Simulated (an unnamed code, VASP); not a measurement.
# PbCClF2: VASP beside the unnamed code

The input POSCAR:

```
PbCClF2
1.0
    3.0063750000      2.9711050000      0.0000000000
    3.0063750000     -2.9711050000      0.0000000000
    0.8694710000      0.0000000000     -9.4950960000
C Cl F Pb
2 2 4 2
Direct
    0.6330000000      0.3670000000      0.5000000000
    0.3670000000      0.6330000000      0.5000000000
    0.2730000000      0.2730000000      0.8811000000
    0.7270000000      0.7270000000      0.1189000000
    0.7880000000      0.3280000000      0.6109000000
    0.6720000000      0.2120000000      0.3891000000
    0.2120000000      0.6720000000      0.3891000000
    0.3280000000      0.7880000000      0.6109000000
    0.7732000000      0.7732000000      0.7770000000
    0.2268000000      0.2268000000      0.2230000000
```

File INCAR.step1:

```
PREC = Accurate
ENCUT = 520
ISMEAR = -1
SIGMA = 0.1
LREAL = False
LASPH = True
NELM = 100
NBANDS = 50
GGA = PE
ALGO = Normal
EDIFF = 1E-4
LWAVE = True
LCHARG = False
```

INCAR.step2

```
PREC = Accurate
ENCUT = 520
EDIFF = 1E-6
ISMEAR = -1
SIGMA = 0.1
LREAL = False
LASPH = True
NELM = 100
ALGO = Normal
ISIF = 2
LWAVE = False
LCHARG = False
METAGGA = R2SCAN
LMIXTAU = True
NBANDS = 50
ISTART = 1
```

KPOINTS

```
regular mesh
0
Gamma
  4 4 2
```

Input for the unnamed code:

```yaml
crystal:
  lattice:
    - [3.006375, 2.971105, 0.0]
    - [3.006375, -2.971105, 0.0]
    - [0.869471, 0.0, -9.495096]
  atoms:
    - { symbol: C, position: [0.633, 0.367, 0.5] }
    - { symbol: C, position: [0.367, 0.633, 0.5] }
    - { symbol: Cl, position: [0.273, 0.273, 0.8811] }
    - { symbol: Cl, position: [0.727, 0.727, 0.1189] }
    - { symbol: F, position: [0.788, 0.328, 0.6109] }
    - { symbol: F, position: [0.672, 0.212, 0.3891] }
    - { symbol: F, position: [0.212, 0.672, 0.3891] }
    - { symbol: F, position: [0.328, 0.788, 0.6109] }
    - { symbol: Pb, position: [0.7732, 0.7732, 0.777] }
    - { symbol: Pb, position: [0.2268, 0.2268, 0.223] }
  symmetry: { tolerance: 0.0003 }
kpoints:
  mp_grid: { grid: [4, 4, 2], shift: [0, 0, 0] }
magnetization:
  spin_polarized: false
scf:
  occupations: { method: fermi_dirac }
  n_extra_bands: 8
hamiltonian:
  pseudopotentials: { kind: paw }
  xc: r2scan
basis:
  ecutwfc: 500
output:
  forces: true
  stress: true
  eigenvalues: true
  write_density: true
  write_potential: true
  elf: true
  volumetric_format: npy
```

Alike in both runs: task single point; functional r2SCAN; k mesh 4 × 4 × 2; no spin polarisation.

|  | VASP | unnamed code |
| --- | --- | --- |
| version | VASP 6.6.1 | unnamed code |
| potentials or method | VASP PAW PBE potentials, release 64 (C, Cl, F, Pb_d) | PAW plane waves |
| plane-wave cutoff (eV) | 520 | 500 |
| occupations | fermi-dirac, width 0.1 eV | fermi-dirac |
| valence electrons in the cell | 78 | 78 |

|  | VASP | unnamed code | unnamed code less VASP |
| --- | --- | --- | --- |
| gap on the k mesh at the Fermi level (eV) | none | none | - |
| pressure (GPa) | 9.0 | 8.2 | -0.83 |
| traceless stress, the component that is largest in VASP (GPa) | 8.58 | 7.36 | -1.215 |
| rms of the force components (eV/Å) | 3.366 | 3.183 | -0.1827 |

VASP's potentials were made for PBE, not for r2SCAN. Atom by atom the forces differ by 0.298 eV/Å (rms over components). A gap of «none» marks a metal or a gap that the smearing closes.

The k mesh is coarse, so the values compare programs but aren't converged. Spin-orbit coupling is off throughout.

How long it took:

|  | VASP | unnamed code |
| --- | --- | --- |
| wall time | not given | 27 s |
| run on | 1 core | 1 thread |
| processor | Intel Xeon Platinum 8259CL (Skylake/Cascade Lake) | Arm Neoverse V1 |
| launch command | `mpirun -np 1 vasp_std > vasp.out` | `dft run input.yaml --threads 1 --pin off --max-ram 2560MiB --backend cpu --events-out ev --progress --plain --runs-dir out` |

Each run was timed once on a host shared with other jobs, which can slow it. A run may also have computed things that aren't shown. The unnamed code was a development build.
